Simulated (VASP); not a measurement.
# InAs (sol2) (Imm2) in VASP: further runs, part 2 of 2

VASP 6.6.1. The steps go on from the part before.

### Step 3. Single point, PBEsol (strained cell)

Contents of INCAR:

```
ALGO     = Normal         # electronic algorithm
EDIFF    = 1E-6           # SCF threshold, eV
ENCUT    = 500            # plane-wave cutoff, eV
GGA      = PS             # functional
GGA_COMPAT= False        
ISIF     = 2              # what is computed and relaxed
ISMEAR   = 0              # smearing method
LASPH    = True           # aspherical terms in the spheres
LCHARG   = False          # write CHGCAR
LREAL    = False          # projectors in reciprocal space
LWAVE    = False          # write WAVECAR
NBANDS   = 16             # bands
NELM     = 120            # most SCF steps
PREC     = Accurate       # precision mode
SIGMA    = 0.1            # smearing width, eV
```

Contents of KPOINTS:

```
k-points
0
Gamma
  10 10 10
```

Contents of POSCAR:

```
InAs
1.0
   -0.0155410513      3.0289935896      3.0604669514
    3.0289935896     -0.0155410513      3.0604669514
    3.0134525383      3.0134525383      0.0000000000
In As
1 1
Direct
   -0.0008794411     -0.0008794411      0.0008794411
    0.2508794411      0.2508794411      0.2491205589
```

Potentials or basis: VASP PAW PBE potentials, release 64 (In_d, As).

The run is started by

```console
$ cat potpaw_PBE.64/In_d/POTCAR potpaw_PBE.64/As/POTCAR > POTCAR
$ mpirun -np 1 vasp_std > vasp.out
```

OUTCAR:

```text
EDIFF = 1E-6
   ENCUT = 500
   GGA = PS
   ISIF = 2
   ISMEAR = 0
   LASPH = True
   LREAL = False
   NELM = 120
   PREC = Accurate

 ion  position               nearest neighbor table
   1  0.999  0.999  0.001-   2 2.63   2 2.63   2 2.64   2 2.64
   2  0.251  0.251  0.249-   1 2.63   1 2.63   1 2.64   1 2.64

  LATTYP: Found a body centered orthorhombic cell.
 ALAT       =     4.2616654492
 B/A-ratio  =     1.0103144490
 C/A-ratio  =     1.4362774309

  Lattice vectors:

 A1 = (  -3.0289935896,   0.0155410513,   3.0604669514)
 A2 = (   3.0289935896,  -0.0155410513,   3.0604669514)
 A3 = (  -0.0155410513,   3.0289935896,  -3.0604669514)

Analysis of symmetry for initial positions (statically):
=====================================================================
 Subroutine PRICEL returns:
 Original cell was already a primitive cell.

 Routine SETGRP: Setting up the symmetry group for a
 body centered orthorhombic supercell.

 Subroutine GETGRP returns: Found  4 space group operations
 (whereof  4 operations were pure point group operations)
 out of a pool of  8 trial point group operations.

The static configuration has the point symmetry C_2v.

Analysis of symmetry for dynamics (positions and initial velocities):
=====================================================================
 Subroutine PRICEL returns:
 Original cell was already a primitive cell.

 Routine SETGRP: Setting up the symmetry group for a
 body centered orthorhombic supercell.

 Subroutine GETGRP returns: Found  4 space group operations
 (whereof  4 operations were pure point group operations)
 out of a pool of  8 trial point group operations.

The dynamic configuration has the point symmetry C_2v.

 Subroutine INISYM returns: Found  4 space group operations
 (whereof  4 operations are pure point group operations),
 and found     1 'primitive' translations
[... 111 lines left out ...]
   EFERMI_NEDOS =   21; number of points for ismear=-14 and -15
   IALGO  =     38    algorithm
   IMIX   =      4    mixing-type and parameters
     AMIX     =   0.40;   BMIX     =  1.00
     AMIX_MAG =   1.60;   BMIX_MAG =  1.00
  volume/ion in A,a.u.               =      28.08       189.48
  Fermi-wavevector in a.u.,A,eV,Ry     =   1.120378  2.117208 17.078679  1.255247
  Thomas-Fermi vector in A             =   2.257024
   LORBIT       =      0    0 simple, 1 ext, 2 COOP (PROOUT), +10 PAW based schemes
   GGA     = PS    functional components
   LHFCALC =     F    Hartree Fock is set to
   AEXX    =    0.0000 exact exchange contribution
   IVDW    =     0    specifies the selected vdW correction
   LEPSILON=     F    determine dielectric tensor
   LRPA    =     F    only Hartree local field effects (RPA)
 non-spin polarized calculation
 Gauss-broadening in eV      SIGMA  =   0.10
  energy-cutoff  :      500.00
  volume of cell :       56.16
 maximum number of plane-waves:      1438
   NGX = 15   NGY = 15   NGZ = 15

 number of electron      17.9999993 magnetization

 Free energy of the ion-electron system (eV)
  ---------------------------------------------------
  ext. energy  EPLUGINS =         0.00000000
  ---------------------------------------------------
  free energy    TOTEN  =        -8.48849722 eV

  energy without entropy =       -8.48829919  energy(sigma->0) =       -8.48839821

 E-fermi :   4.2681     XC(G=0):  -9.2160

 val. band max:        4.2670488377   @ k =   0.0000   0.0000   0.0000
 cond. band min:       5.0133182232   @ k =  -0.0000  -0.0000   0.5000
 fundamental gap:      0.7462693855
 Fermi energy:         4.2680782289

 k-point     1 :       0.0000    0.0000    0.0000
  band No.  band energies     occupation
      1     -10.0881      2.00000
      2     -10.0846      2.00000
      3     -10.0843      2.00000
      4      -9.9648      2.00000
      5      -9.9636      2.00000
      6      -7.5740      2.00000
[... 433 lines left out ...]
      3     -10.0261      2.00000
      4      -9.9880      2.00000
      5      -9.9490      2.00000
      6      -6.1626      2.00000
[... 8 lines left out ...]
     15      15.2741      0.00000
     16      16.0487      0.00000

 [... further k-points ...]

------------------------ aborting loop because EDIFF is reached ----------------------------------------

  FORCE on cell =-STRESS in cart. coord.  units (eV):
  Direction    XX          YY          ZZ          XY          YZ          ZX
  --------------------------------------------------------------------------------------
  -------------------------------------------------------------------------------------
  Total        0.1527899      0.1527899      0.0270875      0.1266956      0.0000000      0.0000000
  in kB        4.3591556      4.3591556      0.7728157      3.6146737      0.0000000      0.0000000
  external PRESSURE =       3.1637090 kB  Pullay stress =       0.0000000 kB

 VOLUME and BASIS-vectors are now :
 -----------------------------------------------------------------------------
  energy-cutoff  :      500.00
  volume of cell :       56.16
      direct lattice vectors                 reciprocal lattice vectors
    -0.015541051  3.028993590  3.060466951    -0.164228711  0.164228711  0.163373762
     3.028993590 -0.015541051  3.060466951     0.164228711 -0.164228711  0.163373762
     3.013452538  3.013452538  0.000000000     0.165922640  0.165922640 -0.163373762

 POSITION                                       TOTAL-FORCE (eV/Angst)
 -----------------------------------------------------------------------------------
      3.01345      3.01345      6.11555         0.000000      0.000000     -0.000191
      1.50673      1.50673      1.53562        -0.000000     -0.000000      0.000191
 -----------------------------------------------------------------------------------
    total drift:                               -0.000000     -0.000000     -0.000176

  FREE ENERGIE OF THE ION-ELECTRON SYSTEM (eV)
  ---------------------------------------------------
  free  energy   TOTEN  =        -8.4884972246 eV

  energy  without entropy=       -8.4882991893  energy(sigma->0) =       -8.48839821
```

OSZICAR:

```text
N       E                     dE             d eps       ncg     rms          rms(c)
DAV:   1     0.110094254004E+03    0.11009E+03   -0.80526E+03  5504   0.117E+03
DAV:   2    -0.140631411302E+01   -0.11150E+03   -0.10698E+03  6192   0.290E+02
DAV:   3    -0.859238423505E+01   -0.71861E+01   -0.71558E+01  7016   0.725E+01
DAV:   4    -0.877315961691E+01   -0.18078E+00   -0.18074E+00  6888   0.130E+01
DAV:   5    -0.878097258402E+01   -0.78130E-02   -0.78129E-02  8088   0.223E+00    0.435E+00
DAV:   6    -0.852062632033E+01    0.26035E+00   -0.38212E-01  8688   0.111E+01    0.238E+00
DAV:   7    -0.848968081571E+01    0.30946E-01   -0.10388E-01  7568   0.316E+00    0.679E-01
DAV:   8    -0.848816908134E+01    0.15117E-02   -0.12593E-02  6864   0.126E+00    0.194E-01
DAV:   9    -0.848840714149E+01   -0.23806E-03   -0.86135E-04  6792   0.254E-01    0.108E-01
DAV:  10    -0.848847850422E+01   -0.71363E-04   -0.12375E-04  8248   0.159E-01    0.638E-02
DAV:  11    -0.848849747039E+01   -0.18966E-04   -0.48776E-05  6392   0.964E-02    0.430E-02
DAV:  12    -0.848849722463E+01    0.24576E-06   -0.45904E-06  6080   0.226E-02
   1 F= -.84884972E+01 E0= -.84883982E+01  d E =-.198035E-03
```

stdout:

```text
POSCAR found type information on POSCAR InAs
 POSCAR found :  2 types and       2 ions
 scaLAPACK will be used
 -----------------------------------------------------------------------------
|                                                                             |
|                                                                             |
|     You enforced a specific xc type in the INCAR file but a different       |
|     I HOPE YOU KNOW WHAT YOU ARE DOING!                                     |
|                                                                             |
 -----------------------------------------------------------------------------

 LDA part: xc-table for (Slater+PW92), standard interpolation
 POSCAR, INCAR and KPOINTS ok, starting setup
 FFT: planning ... GRIDC
 FFT: planning ... GRID_SOFT
 FFT: planning ... GRID
 WAVECAR not read
 entering main loop
```

Run time: 93 s. Hardware: 1 thread of AMD EPYC 7R43 (Zen 3), shared host; peak memory 0.26 GiB.

What came out:

- Free energy: -8.4885 eV
- Pressure: 0.3 GPa

Caveat: the cell differs from its parent crystal (strained cell); the PAW data sets were made with another functional, which shifts forces and pressure a little; spin-orbit coupling is left out, which moves the levels of the heavy elements.
